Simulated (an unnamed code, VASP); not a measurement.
# Cu3N: VASP beside the unnamed code

File POSCAR:

```
Cu3N
1.0
    3.7893700930      0.0000000000      0.0000000000
    0.0000000000      3.7893700930      0.0000000000
    0.0000000000      0.0000000000      3.7893700930
Cu N
3 1
Direct
    0.5000000000      0.0000000000      0.0000000000
    0.0000000000      0.5000000000      0.0000000000
    0.0000000000      0.0000000000      0.5000000000
    0.0000000000      0.0000000000      0.0000000000
```

The input INCAR.step1:

```
ALGO = Normal
EDIFF = 1E-5
ENCUT = 520
GGA = PE
GGA_COMPAT = False
ISIF = 2
ISMEAR = -1
LASPH = True
LCHARG = False
LREAL = False
LWAVE = True
NBANDS = 27
NELM = 120
PREC = Accurate
SIGMA = 0.02
```

INCAR.step2

```
ALGO = Normal
EDIFF = 1E-6
ENCUT = 520
GGA = PE
GGA_COMPAT = False
HFSCREEN = 0.2079
ISIF = 2
ISMEAR = -1
ISTART = 1
LASPH = True
LCHARG = False
LHFCALC = True
LREAL = False
LWAVE = False
NBANDS = 27
NELM = 120
PREC = Accurate
PRECFOCK = Normal
SIGMA = 0.02
```

The input KPOINTS:

```
k-points
0
Gamma
  4 4 4
```

Input for the unnamed code:

```yaml
crystal:
  lattice:
    - [3.789370093, 0.0, 0.0]
    - [0.0, 3.789370093, 0.0]
    - [0.0, 0.0, 3.789370093]
  atoms:
    - { symbol: Cu, position: [0.5, 0.0, 0.0] }
    - { symbol: Cu, position: [0.0, 0.5, 0.0] }
    - { symbol: Cu, position: [0.0, 0.0, 0.5] }
    - { symbol: "N", position: [0.0, 0.0, 0.0] }
kpoints:
  mp_grid: { grid: [4, 4, 4] }
  band_path:
    path:
      - [0.0, 0.0, 0.0]
      - [0.0, 0.5, 0.0]
      - [0.5, 0.5, 0.0]
      - [0.5, 0.5, 0.5]
      - [0.0, 0.5, 0.5]
      - [0.5, 0.5, 0.3]
    npoints: 1
hamiltonian:
  xc: hse06
scf:
  occupations: { method: fermi_dirac, width: 0.02 }
  n_extra_bands: 5
output:
  forces: true
  stress: true
  eigenvalues: true
```

Alike in both runs: task single point; functional HSE06; k mesh 4 × 4 × 4; occupations fermi-dirac, width 0.02 eV; no spin polarisation.

|  | VASP | unnamed code |
| --- | --- | --- |
| version | VASP 6.6.1 | unnamed code |
| potentials or method | VASP PAW PBE potentials, release 64 (Cu, N) | plane waves, PAW |
| plane-wave cutoff (eV) | 520 | 420 |
| valence electrons in the cell | 38 | 62 |

```csv
,VASP,unnamed code,unnamed code less VASP
gap on the k mesh at the Fermi level (eV),0.90,0.88,-0.014
pressure (GPa),3.8,3.3,-0.45
```

VASP's potentials hold 38 valence electrons a cell and the unnamed code's 62, so a difference there can come from the potentials and not from the codes. The unnamed code's warnings: stress exchange threshold loose, stress scf threshold loose.

Run times:

- unnamed code: 45 s of wall time on 2 threads (processor not recorded), started by `dft run input.yaml --threads 2 --pin off --max-ram 2211MiB --backend cpu --events-out ev --progress --plain --runs-dir out`.

Each time is that of a single run on a shared host, so it is rough. A time includes anything else that the run computed. The unnamed code was a development build.
